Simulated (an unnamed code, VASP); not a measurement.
Two plane-wave programs on AgB2

File POSCAR:

```
AgB2
1.0
    3.0000016405      0.0000000000      0.0000000000
   -1.5000008203      2.5980776321      0.0000000000
    0.0000000000      0.0000000000      3.2400000000
Ag B
1 2
Direct
    0.0000000000      0.0000000000      0.0000000000
    0.3333333333      0.6666666667      0.5000000000
    0.6666666667      0.3333333333      0.5000000000
```

The input INCAR.step1:

```
PREC = Accurate
ENCUT = 550
ISMEAR = 0
SIGMA = 0.1
LREAL = False
LASPH = True
NELM = 120
GGA = PE
ALGO = Normal
EDIFF = 1E-5
LWAVE = True
LCHARG = False
GGA_COMPAT = False
IBRION = 2
ISIF = 3
EDIFFG = -0.005
NELMIN = 4
NSW = 100
```

INCAR.step2

```
PREC = Accurate
ENCUT = 550
EDIFF = 1E-7
ISMEAR = 0
SIGMA = 0.1
LREAL = False
LASPH = True
NELM = 120
ALGO = Normal
ISIF = 3
LWAVE = False
LCHARG = False
METAGGA = R2SCAN
LMIXTAU = True
IBRION = 2
NSW = 100
EDIFFG = -0.05
ISTART = 1
GGA_COMPAT = False
NELMIN = 4
```

The input KPOINTS:

```
Automatic mesh
0
Gamma
  9 9 6
```

Input for the unnamed code:

```yaml
crystal:
  lattice:
    - [3.0000016405, 0.0, 0.0]
    - [-1.5000008203, 2.5980776321, 0.0]
    - [0.0, 0.0, 3.24]
  atoms:
    - { symbol: Ag, position: [0.0, 0.0, 0.0] }
    - { symbol: B, position: [0.3333333333, 0.6666666667, 0.5] }
    - { symbol: B, position: [0.6666666667, 0.3333333333, 0.5] }
basis:
  ecutwfc: 500
kpoints:
  mp_grid: { grid: [9, 9, 6] }
hamiltonian:
  xc: r2scan
scf:
  occupations: { method: gaussian, width: 0.1 }
output:
  forces: true
  stress: true
  eigenvalues: true
relax:
  adjacent_minimum: "off"
  f_tol: 0.05
  max_steps: 80
  cell: { stress_tol: 0.5 }
```

Alike in both runs: task relaxation of cell and atoms; functional r2SCAN; k mesh 9 × 9 × 6; occupations gaussian, width 0.1 eV; no spin polarisation.

|  | VASP | unnamed code |
| --- | --- | --- |
| version | VASP 6.6.1 | unnamed code |
| potentials or method | VASP PAW PBE potentials, release 64 (Ag, B) | scalar-relativistic, plane waves, PAW |
| plane-wave cutoff (eV) | 550 | 500 |
| valence electrons in the cell | 17 | 25 |

```csv
,VASP,unnamed code,unnamed code less VASP
"gap on the k mesh at the Fermi level, each at its own relaxed structure (eV)",none,none,-
relaxed volume (Å³/atom),10.66,10.65,-0.006
relaxed length of the cell vector where the two differ most in proportion (Å),4.079,4.073,-0.0053
```

VASP's potentials were made for PBE, not for r2SCAN. A gap of «none» marks a metal or a gap that the smearing closes. VASP's potentials hold 17 valence electrons a cell and the unnamed code's 25, so a difference there can come from the potentials and not from the codes.

Noted on VASP's run: the volume moved by over 15 %.
